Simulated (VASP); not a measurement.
Input of a VASP 6.6.1 run:

Contents of INCAR:

```
  PREC = Accurate
  ENCUT = 520
  EDIFF = 1E-6
  ISMEAR = 0
  SIGMA = 0.05
  LREAL = F
  LASPH = T
  NELM = 120
  ALGO = Normal
  ISIF = 2
  LWAVE = F
  LCHARG = F
  LDIPOL = T
  IDIPOL = 3
  DIPOL = 0.5 0.5 0.365
  GGA = PE
  IVDW = 12
  NBANDS = 26
  GGA_COMPAT = F
  NELMDL = -8
```

Contents of KPOINTS:

```
regular mesh
0
Gamma
  9 9 1
```

The input POSCAR:

```
ZnO
1.0
    3.2718507611      0.0000000000      0.0000000000
   -1.6359253806      2.8335058765      0.0000000000
    0.0000000000      0.0000000000     17.5000000000
Zn O
2 2
Direct
    0.3333333333      0.6666666667      0.2571428571
    1.0000000000      0.0000000000      0.4725714286
    0.6666666667      0.3333333333      0.2571428571
    1.3333333333     -0.3333333333      0.4725714286
```

Potentials or basis: VASP PAW PBE potentials, release 64 (Zn, O).

The run is started by

```sh
$ cat potpaw_PBE.64/Zn/POTCAR potpaw_PBE.64/O/POTCAR > POTCAR
$ mpirun -np 1 vasp_std > vasp.out
```

Question: Estimate the largest force.

Answer: 0.115 eV/Å.

Question: What does it give for the dispersion energy per atom?

Answer: -0.112 eV.

Forces in eV/Å, atoms in the order of the input:
```
Zn   0.000  0.000  0.115
Zn   0.000  0.000 -0.101
O    0.000  0.000  0.008
O    0.000  0.000 -0.023
```

Timing: the PBE+D3(BJ) single point behind this (4 atoms in its input) needed 88 s of wall time on one MPI rank of Intel Xeon Platinum 8259CL (Skylake/Cascade Lake). The host was shared with other jobs.
